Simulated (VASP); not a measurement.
Wanted: the native input for a VASP 6.6.1 run.

| Property | Result |
| --- | --- |
| Task | single point |
| Functional | PBE |
| Potentials or basis | VASP PAW PBE potentials, release 64 (Mo_sv, S) |
| Cutoff | 400 eV |
| k mesh | 1 × 1 × 1 |
| Occupations | fermi-dirac, width 0.01 eV |
| Spin | no spin polarisation |
| Dipole correction | no |
| Further INCAR settings | LREAL = Auto; ALGO = Normal; EDIFF = 1e-06; NBANDS = 263 |

The structure of Mo18S35 (a cell with a defect) lies in POSCAR:

```
Mo18S35
1.0
    9.3669867967      0.0000000804      0.0000000000
   -4.6834934680      8.1120484826      0.0000000000
    0.0000000000      0.0000000000     12.0827026900
Mo S
18 35
Direct
    0.2242164861      0.1152069687      0.2510157851
    0.1112043486      0.2224272913      0.7493128798
    0.2278860833      0.4472141475      0.2483139343
    0.1111905980      0.5555921277      0.7493264460
    0.2242853694      0.7755489856      0.2510178009
    0.1109322055      0.8888973279      0.7491216921
    0.5557565142      0.1112091568      0.2531136340
    0.4442203432      0.2224460159      0.7493465541
    0.5527173835      0.4472560187      0.2481889596
    0.4442478443      0.5555468192      0.7501666876
    0.5526950137      0.7722040054      0.2481133756
    0.4442505023      0.8885825063      0.7492910171
    0.8887530316      0.1112089933      0.2531263341
    0.7776126112      0.2222513020      0.7490394972
    0.8887259855      0.4441273847      0.2530833882
    0.7773434659      0.5556386706      0.7493290712
    0.8844746174      0.7755258938      0.2510239948
    0.7773259823      0.8886055647      0.7492981010
    0.2221508932      0.1112802858      0.6201800019
    0.1170496007      0.2276113915      0.3805481985
    0.2219618140      0.1109678230      0.8785873068
    0.1103219089      0.2241905383      0.1216956148
    0.2235623164      0.4451900544      0.6199334821
    0.1170336456      0.5559635220      0.3805229242
    0.2216728735      0.4442347419      0.8788581863
    0.1102990554      0.5526457560      0.1216786999
    0.2221309594      0.7776743710      0.6201929553
    0.1110196669      0.8887406056      0.3784630294
    0.2220219119      0.7778498900      0.8785710183
    0.1109541574      0.8887025646      0.1233303707
    0.5549608615      0.1108991931      0.6202131183
    0.4439104475      0.2276963568      0.3804809641
    0.5554229966      0.1110667505      0.8783519073
    0.4470989590      0.2240818513      0.1216471549
    0.5546092334      0.4451869733      0.6199345292
    0.5555315897      0.4442922126      0.8788863676
    0.4443670529      0.5555357404      0.1190329861
    0.5545843110      0.7761907204      0.6198764211
    0.4439534943      0.8829054248      0.3804882259
    0.5555303948      0.7781019272      0.8788807075
    0.4471508657      0.8898152629      0.1215738995
    0.8889073965      0.1108865806      0.6201850855
    0.7777451646      0.2221903197      0.3832430549
    0.8886814141      0.1111163039      0.8783545828
    0.7777661018      0.2221550162      0.1241744026
    0.8889183707      0.4449449051      0.6202116000
    0.7721568906      0.5559264110      0.3804959720
    0.8886878087      0.4444697128      0.8783716524
    0.7758002556      0.5526632799      0.1215642484
    0.8885229996      0.7777053463      0.6201806844
    0.7721229389      0.8828549908      0.3804616329
    0.8888126970      0.7778899453      0.8785795878
    0.7758877074      0.8898259965      0.1215667424
```

These files were run (other wordings do the same):

INCAR

```
SYSTEM = Mo18S35
PREC = Accurate
ENCUT = 400
EDIFF = 1E-6
ISMEAR = -1
SIGMA = 0.01
LREAL = Auto
LASPH = .TRUE.
NELM = 120
ALGO = Normal
ISIF = 2
LWAVE = .FALSE.
LCHARG = .TRUE.
GGA = PE
LELF = .TRUE.
LVHAR = .TRUE.
NBANDS = 263
GGA_COMPAT = .FALSE.
```

KPOINTS

```
regular mesh
0
G
  1 1 1
  0 0 0
```

Potentials or basis: VASP PAW PBE potentials, release 64 (Mo_sv, S).

Launch:

```sh
$ cat potpaw_PBE.64/Mo_sv/POTCAR potpaw_PBE.64/S/POTCAR > POTCAR
$ mpirun -np 1 vasp_gam > vasp.out
```

Results of the run:

```json
{
 "Pressure": "6.2 GPa",
 "Largest force": "0.023 eV/Å"
}
```

Caveat: the k points lie up to 0.77 Å⁻¹ apart.

Wall time 17 min on 1 thread of Intel Xeon 8259CL, on a shared host, peak memory 0.62 GiB.
